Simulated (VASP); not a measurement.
# NiH3 (P-31m) in VASP: a series of runs

Runs on NiH3. Level: PBE. Tasks: single point.

Program: VASP 6.6.1. These are calculated values, not measurements. Logs are shortened: lines on timing, memory, paths and dates and some standing lists are left out, and cuts for length are marked.

**1. The cell of the first run**

The structure is trigonal, space group P-31m (No. 162). The conventional cell has a = 4.278 Å, b = 4.278 Å, c = 3.896 Å, α = 90.00°, β = 90.00°, γ = 120.00°. Within 2.1 Å of Ni (site symmetry 32) lie 6 H at 1.60 Å. Within 2.2 Å of H (site symmetry m) lie 2 Ni at 1.60 Å and 3 H at 2.05 to 2.14 Å.

The cell was generated, and may not be a known phase.

**2. Single point, PBE, collinear spin, ferromagnetic start**

INCAR reads:

```
PREC = Accurate
ENCUT = 600
EDIFF = 1E-6
ISMEAR = 0
SIGMA = 0.15
LREAL = False
LASPH = True
NELM = 200
ALGO = Normal
ISIF = 2
LWAVE = False
LCHARG = False
ISPIN = 2
MAGMOM = 2 2 0 0 0 0 0 0
LORBIT = 11
LMAXMIX = 4
GGA = PE
NBANDS = 27
GGA_COMPAT = False
```

KPOINTS reads:

```
Automatic mesh
0
Gamma
  3 3 3
```

POSCAR reads:

```
NiH3
1.0
    4.2781588293     -0.0000000030      0.0000000000
   -2.1390794121      3.7049942291      0.0000000000
    0.0000000000      0.0000000000      3.8960243340
Ni H
2 6
Direct
    0.6666666667      0.3333333333      0.5000000000
    0.3333333333      0.6666666667      0.5000000000
    0.6558425769      0.6558425769      0.3008000687
    0.0000000000      0.6558425769      0.6991999313
    0.6558425769      0.0000000000      0.6991999313
    0.3441574231      0.3441574231      0.6991999313
    0.0000000000      0.3441574231      0.3008000687
    0.3441574231      0.0000000000      0.3008000687
```

Potentials or basis: VASP PAW PBE potentials, release 64 (Ni, H).

Command:

```console
$ cat potpaw_PBE.64/Ni/POTCAR potpaw_PBE.64/H/POTCAR > POTCAR
$ mpirun -np 1 vasp_std > vasp.out
```

OUTCAR:

```text
PREC = Accurate
   ENCUT = 600
   EDIFF = 1E-6
   ISMEAR = 0
   LREAL = False
   LASPH = True
   NELM = 200
   ISIF = 2
   ISPIN = 2
   LORBIT = 11
   GGA = PE

 ion  position               nearest neighbor table
   1  0.667  0.333  0.500-   7 1.60   5 1.60   4 1.60   8 1.60   6 1.60   3 1.60   2 2.47   2 2.47
                             2 2.47
   2  0.333  0.667  0.500-   4 1.60   8 1.60   7 1.60   5 1.60   3 1.60   6 1.60   1 2.47   1 2.47
                             1 2.47
   3  0.656  0.656  0.301-   2 1.60   1 1.60
   4  0.000  0.656  0.699-   2 1.60   1 1.60
   5  0.656  0.000  0.699-   1 1.60   2 1.60
   6  0.344  0.344  0.699-   1 1.60   2 1.60
   7  0.000  0.344  0.301-   1 1.60   2 1.60
   8  0.344  0.000  0.301-   2 1.60   1 1.60

  LATTYP: Found a hexagonal cell.
 ALAT       =     4.2781588293
 C/A-ratio  =     0.9106778148

  Lattice vectors:

 A1 = (   4.2781588293,  -0.0000000030,   0.0000000000)
 A2 = (  -2.1390794121,   3.7049942291,   0.0000000000)
 A3 = (   0.0000000000,   0.0000000000,   3.8960243340)

Analysis of symmetry for initial positions (statically):
=====================================================================
 Subroutine PRICEL returns:
 Original cell was already a primitive cell.

 Routine SETGRP: Setting up the symmetry group for a
 hexagonal supercell.

 Subroutine GETGRP returns: Found 12 space group operations
 (whereof 12 operations were pure point group operations)
 out of a pool of 24 trial point group operations.

The static configuration has the point symmetry D_3d.

Analysis of symmetry for dynamics (positions and initial velocities):
=====================================================================
 Subroutine PRICEL returns:
 Original cell was already a primitive cell.

 Routine SETGRP: Setting up the symmetry group for a
 hexagonal supercell.

 Subroutine GETGRP returns: Found 12 space group operations
 (whereof 12 operations were pure point group operations)
 out of a pool of 24 trial point group operations.

The dynamic configuration has the point symmetry D_3d.

Analysis of structural, dynamic, and magnetic symmetry:
=====================================================================
 Subroutine PRICEL returns:
 Original cell was already a primitive cell.

 Routine SETGRP: Setting up the symmetry group for a
 hexagonal supercell.

 Subroutine GETGRP returns: Found 12 space group operations
[... 141 lines left out ...]
  ---------------------------------------------------
  ext. energy  EPLUGINS =         0.00000000
  ---------------------------------------------------
  free energy    TOTEN  =       -29.56725576 eV

  energy without entropy =      -29.53729539  energy(sigma->0) =      -29.55227558

 E-fermi :   1.3009     XC(G=0):  -9.3734

 val. band max:        0.7721255839   @ k =   0.3333  -0.0000   0.3333
 cond. band min:       1.3722014432   @ k =   0.3333  -0.0000   0.3333
 fundamental gap:      0.6000758593
 Fermi energy:         1.3008811879

 spin component 1

 k-point     1 :       0.0000    0.0000    0.0000
  band No.  band energies     occupation
      1      -7.7229      1.00000
      2      -3.1215      1.00000
      3      -3.1215      1.00000
      4      -2.5270      1.00000
      5      -2.5270      1.00000
      6      -0.8645      1.00000
[... 185 lines left out ...]
     24      17.0144      0.00000
     25      17.5284      0.00000
 Fermi energy:         1.3008811879

 spin component 2

 k-point     1 :       0.0000    0.0000    0.0000
  band No.  band energies     occupation
      1      -7.7230      1.00000
      2      -3.1218      1.00000
      3      -3.1218      1.00000
      4      -2.5274      1.00000
      5      -2.5274      1.00000
      6      -0.8648      1.00000
[... 185 lines left out ...]
     24      17.0142      0.00000
     25      17.5283      0.00000
 [bands above 25 left out]

------------------------ aborting loop because EDIFF is reached ----------------------------------------

  FORCE on cell =-STRESS in cart. coord.  units (eV):
  Direction    XX          YY          ZZ          XY          YZ          ZX
  --------------------------------------------------------------------------------------
  -------------------------------------------------------------------------------------
  Total        0.0564791      0.0564791     -0.2444718     -0.0000000      0.0000000     -0.0000000
  in kB        1.4653192      1.4653192     -6.3426876     -0.0000000      0.0000000     -0.0000000
  external PRESSURE =      -1.1373497 kB  Pullay stress =       0.0000000 kB

 VOLUME and BASIS-vectors are now :
 -----------------------------------------------------------------------------
  energy-cutoff  :      600.00
  volume of cell :       61.75
      direct lattice vectors                 reciprocal lattice vectors
     4.278158829 -0.000000003  0.000000000     0.233745413  0.134952977  0.000000000
    -2.139079412  3.704994229  0.000000000     0.000000000  0.269905954  0.000000000
     0.000000000  0.000000000  3.896024334     0.000000000  0.000000000  0.256671908

 POSITION                                       TOTAL-FORCE (eV/Angst)
 -----------------------------------------------------------------------------------
      2.13908      1.23500      1.94801        -0.000000      0.000000     -0.000000
      0.00000      2.47000      1.94801        -0.000000      0.000000     -0.000000
      1.40290      2.42989      1.17192         0.005158      0.008934      0.056465
     -1.40290      2.42989      2.72410        -0.005158      0.008934     -0.056465
      2.80580     -0.00000      2.72410         0.010316     -0.000000     -0.056465
      0.73618      1.27510      2.72410        -0.005158     -0.008934     -0.056465
     -0.73618      1.27510      1.17192         0.005158     -0.008934      0.056465
      1.47236     -0.00000      1.17192        -0.010316      0.000000      0.056465
 -----------------------------------------------------------------------------------
    total drift:                                0.000000      0.000000     -0.000000

  FREE ENERGIE OF THE ION-ELECTRON SYSTEM (eV)
  ---------------------------------------------------
  free  energy   TOTEN  =       -29.5672557606 eV

  energy  without entropy=      -29.5372953902  energy(sigma->0) =      -29.55227558

 total charge

# of ion       s       p       d       tot
------------------------------------------
    1        0.532   0.687   8.375   9.594
    2        0.532   0.687   8.375   9.594
    3        0.522   0.019   0.000   0.541
    4        0.522   0.019   0.000   0.541
    5        0.522   0.019   0.000   0.541
    6        0.522   0.019   0.000   0.541
    7        0.522   0.019   0.000   0.541
    8        0.522   0.019   0.000   0.541
--------------------------------------------------
tot          4.193   1.490  16.750  22.433

 magnetization (x)

# of ion       s       p       d       tot
------------------------------------------
    1       -0.000  -0.000  -0.000  -0.000
    2       -0.000  -0.000  -0.000  -0.000
    3       -0.000  -0.000   0.000  -0.000
    4       -0.000  -0.000   0.000  -0.000
    5       -0.000  -0.000   0.000  -0.000
    6       -0.000  -0.000   0.000  -0.000
    7       -0.000  -0.000   0.000  -0.000
    8       -0.000  -0.000   0.000  -0.000
--------------------------------------------------
tot         -0.000  -0.000  -0.000  -0.001
```

OSZICAR:

```text
N       E                     dE             d eps       ncg     rms          rms(c)
DAV:   1     0.149188492582E+03    0.14919E+03   -0.12171E+04   756   0.117E+03
DAV:   2    -0.211366432449E+02   -0.17033E+03   -0.15673E+03   770   0.247E+02
DAV:   3    -0.336921003293E+02   -0.12555E+02   -0.12242E+02   879   0.757E+01
DAV:   4    -0.338918251728E+02   -0.19972E+00   -0.19953E+00   893   0.943E+00
DAV:   5    -0.338960546989E+02   -0.42295E-02   -0.42292E-02  1078   0.126E+00    0.250E+01
DAV:   6    -0.369087746196E+02   -0.30127E+01   -0.32826E+01   943   0.110E+02    0.255E+01
DAV:   7    -0.296293997244E+02    0.72794E+01   -0.14238E+01   928   0.692E+01    0.406E+00
DAV:   8    -0.296203034259E+02    0.90963E-02   -0.76376E-01   854   0.616E+00    0.237E+00
DAV:   9    -0.295685283994E+02    0.51775E-01   -0.63890E-02   985   0.308E+00    0.122E+00
DAV:  10    -0.295656903645E+02    0.28380E-02   -0.19237E-02   956   0.103E+00    0.426E-01
DAV:  11    -0.295666453203E+02   -0.95496E-03   -0.14901E-03   846   0.415E-01    0.196E-01
DAV:  12    -0.295671059008E+02   -0.46058E-03   -0.49634E-04   850   0.196E-01    0.668E-02
DAV:  13    -0.295672198459E+02   -0.11395E-03   -0.96496E-05   857   0.653E-02    0.223E-02
DAV:  14    -0.295672502754E+02   -0.30429E-04   -0.18269E-05   830   0.365E-02    0.150E-02
DAV:  15    -0.295672554021E+02   -0.51267E-05   -0.55006E-06   856   0.258E-02    0.529E-03
DAV:  16    -0.295672557606E+02   -0.35848E-06   -0.94035E-07   765   0.783E-03
   1 F= -.29567256E+02 E0= -.29552276E+02  d E =-.299604E-01  mag=    -0.0006
```

stdout:

```text
POSCAR found type information on POSCAR NiH
 POSCAR found :  2 types and       8 ions
 scaLAPACK will be used
 LDA part: xc-table for (Slater+PW92), standard interpolation
 POSCAR, INCAR and KPOINTS ok, starting setup
 FFT: planning ... GRIDC
 FFT: planning ... GRID_SOFT
 FFT: planning ... GRID
 WAVECAR not read
 entering main loop
```

It took 86 s on 1 thread of Intel Xeon 8259CL, shared host; peak memory 0.22 GiB.

What came out:

| Quantity | Value |
| --- | --- |
| Free energy | -29.5673 eV |
| Pressure | -0.1 GPa |
| Largest force | 0.057 eV/Å |
| Band gap on the k mesh | zero (filled and empty bands overlap) |
| Net moment | 0.00 μB per cell |
| Valence electrons inside the program's atomic spheres | Ni 9.59; H 0.54 |

Forces on the atoms (eV/Å):
```
Ni   0.000  0.000  0.000
Ni   0.000  0.000  0.000
H    0.005  0.009  0.056
H   -0.005  0.009 -0.056
H    0.010  0.000 -0.056
H   -0.005 -0.009 -0.056
H    0.005 -0.009  0.056
H   -0.010  0.000  0.056
```

Levels at points of the mesh, in eV from the Fermi level:
Spin up:
```
           k point  band 11  band 12  band 13  band 14  band 15  band 16
(0.00, 0.00, 0.00)    -1.31    -1.11     0.83     0.83     3.53     3.53
```
Spin down:
| k point | band 9 | band 10 | band 11 | band 12 | band 13 | band 14 | band 15 | band 16 | band 17 | band 18 |
| --- | --- | --- | --- | --- | --- | --- | --- | --- | --- | --- |
| (0.00, 0.00, 0.00) | -1.48 | -1.32 | -1.32 | -1.12 | 0.83 | 0.83 | 3.53 | 3.53 | 6.96 | 7.45 |

Caveat: the k points lie up to 0.57 Å⁻¹ apart, too coarse for converged energies and pressures of a metal; the moments typed at the start vanished in this run.

**3. Single point, PBE**

This run uses another cell than the first one, of 7.79 Å³/atom.

INCAR reads:

```
ALGO     = Normal         # electronic algorithm
EDIFF    = 1E-6           # SCF threshold, eV
ENCUT    = 600            # plane-wave cutoff, eV
GGA      = PE             # functional
GGA_COMPAT= F            
ISIF     = 2              # what is computed and relaxed
ISMEAR   = 0              # smearing method
LASPH    = T              # aspherical terms in the spheres
LCHARG   = F              # write CHGCAR
LREAL    = F              # projectors in reciprocal space
LWAVE    = F              # write WAVECAR
NBANDS   = 23             # bands
NELM     = 120            # most SCF steps
PREC     = Accurate       # precision mode
SIGMA    = 0.2            # smearing width, eV
```

KPOINTS reads:

```
k-points
0
Gamma
  6 6 6
```

POSCAR reads:

```
NiH3
1.0
    0.0000000000      0.0000000000      3.9277554438
    4.2815634328      0.0000000000      0.0000000000
   -2.1407817164      3.7079427007      0.0000000000
Ni H
2 6
Direct
    0.5000000000      0.6666666667      0.3333333333
    0.5000000000      0.3333333333      0.6666666667
    0.3047911887      0.6567403903      0.6567403903
    0.6952088113      1.0000000000      0.6567403903
    0.6952088113      0.6567403903      1.0000000000
    0.6952088113      0.3432596097      0.3432596097
    0.3047911887      0.0000000000      0.3432596097
    0.3047911887      0.3432596097      0.0000000000
```

Potentials or basis: VASP PAW PBE potentials, release 64 (Ni, H).

Command:

```console
$ cat potpaw_PBE.64/Ni/POTCAR potpaw_PBE.64/H/POTCAR > POTCAR
$ mpirun -np 1 vasp_std > vasp.out
```

OUTCAR:

```text
EDIFF = 1E-6
   ENCUT = 600
   GGA = PE
   ISIF = 2
   ISMEAR = 0
   LASPH = T
   LREAL = F
   NELM = 120
   PREC = Accurate

 ion  position               nearest neighbor table
   1  0.500  0.667  0.333-   5 1.60   7 1.60   8 1.60   4 1.60   3 1.60   6 1.60   2 2.47   2 2.47
                             2 2.47
   2  0.500  0.333  0.667-   8 1.60   4 1.60   5 1.60   7 1.60   6 1.60   3 1.60   1 2.47   1 2.47
                             1 2.47
   3  0.305  0.657  0.657-   1 1.60   2 1.60
   4  0.695  0.000  0.657-   2 1.60   1 1.60
   5  0.695  0.657  0.000-   1 1.60   2 1.60
   6  0.695  0.343  0.343-   2 1.60   1 1.60
   7  0.305  0.000  0.343-   1 1.60   2 1.60
   8  0.305  0.343  0.000-   2 1.60   1 1.60

  LATTYP: Found a hexagonal cell.
 ALAT       =     4.2815634328
 C/A-ratio  =     0.9173647677

  Lattice vectors:

 A1 = (   4.2815634328,   0.0000000000,   0.0000000000)
 A2 = (  -2.1407817164,   3.7079427007,   0.0000000000)
 A3 = (   0.0000000000,   0.0000000000,   3.9277554438)

Analysis of symmetry for initial positions (statically):
=====================================================================
[... 188 lines left out ...]
 cond. band min:       1.3368744269   @ k =   0.5000   0.3333   0.1667
 fundamental gap:      0.0384326692
 Fermi energy:         1.3175425902

 k-point     1 :       0.0000    0.0000    0.0000
  band No.  band energies     occupation
      1      -7.7954      2.00000
      2      -3.2293      2.00000
      3      -3.2293      2.00000
      4      -2.6267      2.00000
      5      -2.6267      2.00000
      6      -0.9120      2.00000
[... 613 lines left out ...]
     22      13.8257      0.00000
     23      14.5169      0.00000

 [... further k-points ...]
[... 5 lines left out ...]
  --------------------------------------------------------------------------------------
  -------------------------------------------------------------------------------------
  Total       -0.0227093     -0.0227093     -0.0331083      0.0000000      0.0000000     -0.0000000
  in kB       -0.5834909     -0.5834909     -0.8506817      0.0000000      0.0000000     -0.0000000
  external PRESSURE =      -0.6725545 kB  Pullay stress =       0.0000000 kB

 VOLUME and BASIS-vectors are now :
 -----------------------------------------------------------------------------
  energy-cutoff  :      600.00
  volume of cell :       62.36
      direct lattice vectors                 reciprocal lattice vectors
     0.000000000  0.000000000  3.927755444     0.000000000  0.000000000  0.254598336
     4.281563433  0.000000000  0.000000000     0.233559543  0.134845665  0.000000000
    -2.140781716  3.707942701  0.000000000     0.000000000  0.269691330  0.000000000

 POSITION                                       TOTAL-FORCE (eV/Angst)
 -----------------------------------------------------------------------------------
      2.14078      1.23598      1.96388        -0.000000      0.000000     -0.000000
     -0.00000      2.47196      1.96388         0.000000      0.000000     -0.000000
      1.40594      2.43516      1.19715         0.002157      0.003736     -0.008537
     -1.40594      2.43516      2.73061        -0.002157      0.003736      0.008537
      2.81188      0.00000      2.73061         0.004314      0.000000      0.008537
      0.73484      1.27279      2.73061        -0.002157     -0.003736      0.008537
     -0.73484      1.27279      1.19715         0.002157     -0.003736     -0.008537
      1.46969      0.00000      1.19715        -0.004314      0.000000     -0.008537
 -----------------------------------------------------------------------------------
    total drift:                                0.000000      0.000000      0.000000

  FREE ENERGIE OF THE ION-ELECTRON SYSTEM (eV)
  ---------------------------------------------------
  free  energy   TOTEN  =       -29.5269969021 eV

  energy  without entropy=      -29.4906823575  energy(sigma->0) =      -29.50883963
```

stdout:

```text
POSCAR found type information on POSCAR NiH
 POSCAR found :  2 types and       8 ions
 scaLAPACK will be used
 LDA part: xc-table for (Slater+PW92), standard interpolation
 POSCAR, INCAR and KPOINTS ok, starting setup
 FFT: planning ... GRIDC
 FFT: planning ... GRID_SOFT
 FFT: planning ... GRID
 WAVECAR not read
 entering main loop
```

Run time: 49 s. Hardware: 1 thread of Intel Xeon 8481C, shared host; peak memory 0.21 GiB.

What came out:

```yaml
Free_energy: -29.5270 eV
Pressure: -0.1 GPa
Largest_force: 0.010 eV/Å
Band_gap_on_the_k_mesh: zero (bands 13 and 14 overlap by 1.27 eV)
```

Forces on the atoms (eV/Å):
```
Ni   0.000  0.000  0.000
Ni   0.000  0.000  0.000
H    0.002  0.004 -0.009
H   -0.002  0.004  0.009
H    0.004  0.000  0.009
H   -0.002 -0.004  0.009
H    0.002 -0.004 -0.009
H   -0.004  0.000 -0.009
```

Spin polarisation is off, so any magnetic state and its effect on volume and gap are missing.

The gap in the log of VASP goes by the Fermi energy; the results here count the filled bands.